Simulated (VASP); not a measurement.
Input of a VASP 6.6.1 run:

File INCAR:

```
SYSTEM = H
PREC = Accurate
ENCUT = 500
EDIFF = 1E-6
ISMEAR = 0
SIGMA = 0.1
LREAL = .FALSE.
LASPH = .TRUE.
NELM = 120
ALGO = Normal
ISIF = 2
LWAVE = .FALSE.
LCHARG = .TRUE.
GGA = PS
LELF = .TRUE.
LVHAR = .TRUE.
NBANDS = 8
GGA_COMPAT = .FALSE.
```

The input KPOINTS:

```
regular mesh
0
G
  8 8 8
  0 0 0
```

POSCAR

```
H
1.0
   -1.6915344700      1.6915344700      2.0584739900
    1.6915344700     -1.6915344700      2.0584739900
    1.6915344700      1.6915344700     -2.0584739900
H
2
Direct
    0.9098622900      0.9098622900      0.0000000000
    0.0901377100      0.0901377100      0.0000000000
```

Potentials or basis: VASP PAW PBE potentials, release 64 (H).

Run with:

```console
$ cat potpaw_PBE.64/H/POTCAR > POTCAR
$ mpirun -np 1 vasp_std > vasp.out
```

Problem. What does it give for the band gap on the k mesh?

Solution. 8.75 eV (least direct gap 9.57 eV).

Problem. What does it give for the largest force?

Solution. 0.607 eV/Å.

Stress tensor (GPa, compression positive):
```
-0.12  0.00  0.00
 0.00 -0.12  0.00
 0.00  0.00  2.93
```

Caveat: this functional lacks dispersion, which holds the molecules together, so the pressure and a relaxed volume are unreliable; the PAW data sets were made with another functional, which shifts forces and pressure a little. A k mesh can miss the band edges.

Time and hardware: the PBEsol single point behind this (2 atoms in its input) needed 11 s on one MPI rank of Intel Xeon 8481C. The host was shared with other jobs, which can slow a run.
